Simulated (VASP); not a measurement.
# PbO2 (Fm-3m) in VASP: single point with RPBE+U

Aim: the single point of PbO2 with RPBE+U.

All numbers are computed with VASP 6.6.1; they aren't measurements. Logs are shortened: lines on timing, memory, paths and dates and some standing lists are left out, and cuts for length are marked.

### 1 The cell of the first run

It takes space group Fm-3m (No. 225, cubic). The conventional cell has a = 5.404 Å, b = 5.404 Å, c = 5.404 Å, α = 90.00°, β = 90.00°, γ = 90.00°. Pb (site symmetry m-3m) has 8 O at 2.34 Å within 3.1 Å. O (site symmetry -43m) has 4 Pb at 2.34 Å and 6 O at 2.70 Å within 3.1 Å.

### 2 Single point, RPBE+U

Input file INCAR:

```
PREC = Accurate
ENCUT = 1340
EDIFF = 1E-6
ISMEAR = 0
SIGMA = 0.1
LREAL = False
LASPH = True
NELM = 200
ALGO = Normal
ISIF = 2
LWAVE = False
LCHARG = False
LDAU = True
LDAUTYPE = 2
LDAUL = -1 1
LDAUU = 0 2
LDAUJ = 0 0
LDAUPRINT = 1
GGA = RP
NBANDS = 20
GGA_COMPAT = False
```

Input file KPOINTS:

```
regular mesh
0
Gamma
  2 2 2
```

Input file POSCAR:

```
PbO2
1.0
    0.0000000000      2.7019920000      2.7019920000
    2.7019920000      0.0000000000      2.7019920000
    2.7019920000      2.7019920000      0.0000000000
Pb O
1 2
Direct
    0.0000000000      0.0000000000      0.0000000000
    0.2500000000      0.2500000000      0.2500000000
    0.7500000000      0.7500000000      0.7500000000
```

Potentials or basis: VASP PAW PBE potentials, release 64 (Pb_d, O_h).

Command:

```console
$ cat potpaw_PBE.64/Pb_d/POTCAR potpaw_PBE.64/O_h/POTCAR > POTCAR
$ mpirun -np 1 vasp_std > vasp.out
```

OUTCAR:

```text
PREC = Accurate
   ENCUT = 1340
   EDIFF = 1E-6
   ISMEAR = 0
   LREAL = False
   LASPH = True
   NELM = 200
   ISIF = 2
   GGA = RP

 ion  position               nearest neighbor table
   1  0.000  0.000  0.000-   3 2.34   3 2.34   3 2.34   2 2.34   2 2.34   2 2.34   3 2.34   2 2.34

   2  0.250  0.250  0.250-   1 2.34   1 2.34   1 2.34   1 2.34
   3  0.750  0.750  0.750-   1 2.34   1 2.34   1 2.34   1 2.34

  LATTYP: Found a face centered cubic cell.
 ALAT       =     5.4039840000

  Lattice vectors:

 A1 = (   0.0000000000,   2.7019920000,   2.7019920000)
 A2 = (   2.7019920000,   0.0000000000,   2.7019920000)
 A3 = (   2.7019920000,   2.7019920000,   0.0000000000)

Analysis of symmetry for initial positions (statically):
=====================================================================
 Subroutine PRICEL returns:
 Original cell was already a primitive cell.

 Routine SETGRP: Setting up the symmetry group for a
 face centered cubic supercell.

 Subroutine GETGRP returns: Found 48 space group operations
 (whereof 48 operations were pure point group operations)
 out of a pool of 48 trial point group operations.

The static configuration has the point symmetry O_h .

Analysis of symmetry for dynamics (positions and initial velocities):
=====================================================================
 Subroutine PRICEL returns:
 Original cell was already a primitive cell.

 Routine SETGRP: Setting up the symmetry group for a
 face centered cubic supercell.

 Subroutine GETGRP returns: Found 48 space group operations
 (whereof 48 operations were pure point group operations)
 out of a pool of 48 trial point group operations.

The dynamic configuration has the point symmetry O_h .

 Subroutine INISYM returns: Found 48 space group operations
 (whereof 48 operations are pure point group operations),
 and found     1 'primitive' translations

----------------------------------------------------------------------------------------

                                     Primitive cell

  volume of cell :      39.4532

  direct lattice vectors                    reciprocal lattice vectors
     0.000000000  2.701992000  2.701992000    -0.185048660  0.185048660  0.185048660
     2.701992000  0.000000000  2.701992000     0.185048660 -0.185048660  0.185048660
     2.701992000  2.701992000  0.000000000     0.185048660  0.185048660 -0.185048660

  length of vectors
     3.821193732  3.821193732  3.821193732     0.320513682  0.320513682  0.320513682

  position of ions in fractional coordinates (direct lattice)
     0.000000000  0.000000000  0.000000000
     0.250000000  0.250000000  0.250000000
     0.750000000  0.750000000  0.750000000

  ion indices of the primitive-cell ions
   primitive index   ion index
                 1           1
                 2           2
                 3           3

----------------------------------------------------------------------------------------

 KPOINTS: regular mesh

Automatic generation of k-mesh.
 Grid dimensions read from file:
 generate k-points for:    2    2    2

 Generating k-lattice:

  Cartesian coordinates                     Fractional coordinates (reciprocal lattice)
    -0.092524330  0.092524330  0.092524330     0.500000000  0.000000000  0.000000000
     0.092524330 -0.092524330  0.092524330     0.000000000  0.500000000  0.000000000
     0.092524330  0.092524330 -0.092524330     0.000000000  0.000000000  0.500000000

  Length of vectors
     0.160256841  0.160256841  0.160256841

  Shift w.r.t. Gamma in fractional coordinates (k-lattice)
     0.000000000  0.000000000  0.000000000

 Subroutine IBZKPT returns following result:
 ===========================================

 Found      3 irreducible k-points:

 Following reciprocal coordinates:
            Coordinates               Weight
  0.000000  0.000000  0.000000      1.000000
  0.500000  0.000000  0.000000      4.000000
  0.500000  0.500000  0.000000      3.000000
   k-points           NKPTS =      3   k-points in BZ     NKDIM =      3   number of bands    NBANDS=     20
   number of dos      NEDOS =    301   number of ions     NIONS =      3
   total plane-waves  NPLWV = 110592
   dimension x,y,z NGX =    48 NGY =   48 NGZ =   48
   dimension x,y,z NGXF=    96 NGYF=   96 NGZF=   96
   ions per type =               1   2
   NGX,Y,Z   is equivalent  to a cutoff of  20.88, 20.88, 20.88 a.u.
   NGXF,Y,Z  is equivalent  to a cutoff of  41.77, 41.77, 41.77 a.u.
 SYSTEM =  unknown system
   PREC   = accura    normal or accurate (medium, high low for compatibility)
   ISTART =      0    job   : 0-new  1-cont  2-samecut
   ICHARG =      2    charge: 1-file 2-atom 10-const
   ISPIN  =      1    spin polarized calculation?
   LNONCOLLINEAR =      F non collinear calculations
   LSORBIT =      F    spin-orbit coupling
   LASPH  =      T    aspherical Exc in radial PAW
   ENCUT  = 1340.0 eV  98.49 Ry    9.92 a.u.  11.41 11.41 11.41*2*pi/ulx,y,z
   NELM   =    200;   NELMIN=  2; NELMDL= -5     # of ELM steps
   EDIFF  = 0.1E-05   stopping-criterion for ELM
   LREAL  =      F    real-space projection
   EDIFFG = 0.1E-04   stopping-criterion for IOM
   NSW    =      0    number of steps for IOM
   IBRION =     -1    ionic relax: 0-MD 1-quasi-New 2-CG
   NFREE  =      0    steps in history (QN), initial steepest desc. (CG)
   ISIF   =      2    stress and relaxation
   ISYM   =      2    0-nonsym 1-usesym 2-fastsym
   POTIM  = 0.5000    time-step for ionic-motion
   TEBEG  =    0.0;   TEEND  =   0.0 temperature during run
   PSTRESS=    0.0 pullay stress
   NELECT =      26.0000    total number of electrons
   NUPDOWN=      -1.0000    fix difference up-down
   EMIN   =  10.00;   EMAX   =-10.00  energy-range for DOS
   EFERMI =   0.00;   METHOD = LEGACY
   ISMEAR =     0;   SIGMA  =   0.10  broadening in eV -4-tet -1-fermi 0-gaus
   EFERMI_NEDOS =   21; number of points for ismear=-14 and -15
   IALGO  =     38    algorithm
   IMIX   =      4    mixing-type and parameters
     AMIX     =   0.40;   BMIX     =  1.00
     AMIX_MAG =   1.60;   BMIX_MAG =  1.00
  volume/ion in A,a.u.               =      13.15        88.75
  Fermi-wavevector in a.u.,A,eV,Ry     =   1.424640  2.692180 27.614384  2.029600
  Thomas-Fermi vector in A             =   2.545110
   LORBIT       =      0    0 simple, 1 ext, 2 COOP (PROOUT), +10 PAW based schemes
 LDA+U is selected, type is set to LDAUTYPE =  2
   angular momentum for each species LDAUL =    -1    1
   U (eV)           for each species LDAUU =   0.0  2.0
   J (eV)           for each species LDAUJ =   0.0  0.0
   GGA     = RP    functional components
   LHFCALC =     F    Hartree Fock is set to
   AEXX    =    0.0000 exact exchange contribution
   IVDW    =     0    specifies the selected vdW correction
   LEPSILON=     F    determine dielectric tensor
   LRPA    =     F    only Hartree local field effects (RPA)
 non-spin polarized calculation
 Gauss-broadening in eV      SIGMA  =   0.10
  energy-cutoff  :     1340.00
  volume of cell :       39.45
 maximum number of plane-waves:      4477
 NGX is ok and might be reduce to    48

 number of electron      26.0000002 magnetization

 Free energy of the ion-electron system (eV)
  ---------------------------------------------------
  ext. energy  EPLUGINS =         0.00000000
  ---------------------------------------------------
  free energy    TOTEN  =       -11.53744374 eV

  energy without entropy =      -11.51025031  energy(sigma->0) =      -11.52384702

 E-fermi :   6.1311     XC(G=0): -10.8946

 val. band max:        6.0617021321   @ k =   0.5000   0.5000   0.0000
 cond. band min:       7.9392068957   @ k =   0.5000   0.5000   0.0000
 fundamental gap:      1.8775047637
 Fermi energy:         6.1311451178

 k-point     1 :       0.0000    0.0000    0.0000
  band No.  band energies     occupation
      1     -12.4701      2.00000
      2      -9.7442      2.00000
      3      -9.4758      2.00000
      4      -9.4758      2.00000
      5      -9.4758      2.00000
      6      -9.2506      2.00000
      7      -9.2506      2.00000
      8       3.4827      2.00000
      9       4.2309      2.00000
     10       4.2309      2.00000
     11       4.2309      2.00000
     12       5.0031      2.00000
     13       5.0031      2.00000
     14       5.0031      2.00000
     15      13.3091      0.00000
     16      13.3091      0.00000
     17      13.3091      0.00000
     18      18.3690      0.00000
     19      21.8587      0.00000
     20      21.8587      0.00000

 k-point     2 :       0.5000    0.0000    0.0000
  band No.  band energies     occupation
      1     -11.8310      2.00000
      2     -10.8515      2.00000
      3      -9.4067      2.00000
      4      -9.4067      2.00000
      5      -9.1979      2.00000
      6      -9.1979      2.00000
      7      -8.1483      2.00000
      8      -0.3007      2.00000
      9       2.9496      2.00000
     10       3.4529      2.00000
     11       3.4529      2.00000
     12       4.7944      2.00000
     13       4.7944      2.00000
     14       8.8020      0.00000
     15      13.5132      0.00000
     16      15.7948      0.00000
     17      15.7948      0.00000
     18      20.7990      0.00000
     19      21.4497      0.00000
     20      21.4497      0.00000

 k-point     3 :       0.5000    0.5000    0.0000
  band No.  band energies     occupation
      1     -11.6450      2.00000
      2     -11.1222      2.00000
      3      -9.3706      2.00000
      4      -9.2252      2.00000
      5      -9.2252      2.00000
      6      -9.1870      2.00000
      7      -7.5618      2.00000
      8      -1.8579      2.00000
      9       1.7608      2.00000
     10       1.7608      2.00000
     11       5.9584      1.98546
     12       6.0617      1.67394
     13       6.0617      1.67394
     14       7.9392      0.00000
     15      12.4568      0.00000
     16      15.9636      0.00000
     17      17.1241      0.00000
     18      17.1241      0.00000
     19      22.4360      0.00000
     20      23.0287      0.00000

------------------------ aborting loop because EDIFF is reached ----------------------------------------

  FORCE on cell =-STRESS in cart. coord.  units (eV):
  Direction    XX          YY          ZZ          XY          YZ          ZX
  --------------------------------------------------------------------------------------
  -------------------------------------------------------------------------------------
  Total        1.9306310      1.9306310      1.9306310     -0.0000000     -0.0000000     -0.0000000
  in kB       78.4020992     78.4020992     78.4020992     -0.0000000     -0.0000000     -0.0000000
  external PRESSURE =      78.4020992 kB  Pullay stress =       0.0000000 kB

 VOLUME and BASIS-vectors are now :
 -----------------------------------------------------------------------------
  energy-cutoff  :     1340.00
  volume of cell :       39.45
      direct lattice vectors                 reciprocal lattice vectors
     0.000000000  2.701992000  2.701992000    -0.185048660  0.185048660  0.185048660
     2.701992000  0.000000000  2.701992000     0.185048660 -0.185048660  0.185048660
     2.701992000  2.701992000  0.000000000     0.185048660  0.185048660 -0.185048660

 POSITION                                       TOTAL-FORCE (eV/Angst)
 -----------------------------------------------------------------------------------
      0.00000      0.00000      0.00000        -0.000000     -0.000000     -0.000000
      1.35100      1.35100      1.35100         0.000000      0.000000     -0.000000
      4.05299      4.05299      4.05299        -0.000000     -0.000000      0.000000
 -----------------------------------------------------------------------------------
    total drift:                               -0.000000     -0.000000      0.000000

  FREE ENERGIE OF THE ION-ELECTRON SYSTEM (eV)
  ---------------------------------------------------
  free  energy   TOTEN  =       -11.5374437405 eV

  energy  without entropy=      -11.5102503051  energy(sigma->0) =      -11.52384702
```

It took 13 s on 1 thread of Intel Xeon Platinum 8488C (Sapphire Rapids), shared host; peak memory 0.31 GiB.

Results:

- Free energy: -11.5374 eV
- Pressure: 7.8 GPa
- Band gap on the k mesh: zero (bands 13 and 14 overlap by 1.06 eV)

Caveat: the k points lie up to 1.01 Å⁻¹ apart, too coarse for converged energies and pressures of a metal; the PAW data sets were made with another functional, which shifts forces and pressure a little; spin-orbit coupling is left out, which moves the levels of the heavy elements; U without spin polarisation on a metal has little footing.

The gap in the log of VASP goes by the Fermi energy; the results here count the filled bands.